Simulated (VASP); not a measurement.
LiSi8O16 (a cell with a defect), 25 atoms in the cell. The cell holds a defect, 25 atoms: a = 8.726 Å, b = 8.726 Å, c = 7.186 Å, α = 65.69°, β = 65.69°, γ = 48.63°. 

```yaml
Program: VASP 6.6.1
Task: single point
Functional: PBE
Potentials_or_basis: VASP PAW PBE potentials, release 64 (Si, O, Li_sv)
Cutoff: 520 eV
k_mesh: 1 × 1 × 1
Occupations: fermi-dirac, width 0.01 eV
Spin: no spin polarisation
Dipole_correction: no
Charge: 1
Further_INCAR_settings: LREAL = Auto; ALGO = Normal; EDIFF = 1e-07; NBANDS = 84; NELECT = 130.0
```

Potentials or basis: VASP PAW PBE potentials, release 64 (Si, O, Li_sv).

Command:

```sh
$ cat potpaw_PBE.64/Si/POTCAR potpaw_PBE.64/O/POTCAR potpaw_PBE.64/Li_sv/POTCAR > POTCAR
$ mpirun -np 1 vasp_gam > vasp.out
```

Hardware: 1 thread of Intel(R) Xeon(R) Platinum 8488C (Sapphire Rapids), on a shared host.

Question: How long does it take, and how much memory?

Answer: Run time: 62 s on 1 thread of Intel(R) Xeon(R) Platinum 8488C (Sapphire Rapids) (shared host), peak memory 0.52 GiB. Counts: scf iterations 17, k points 1.
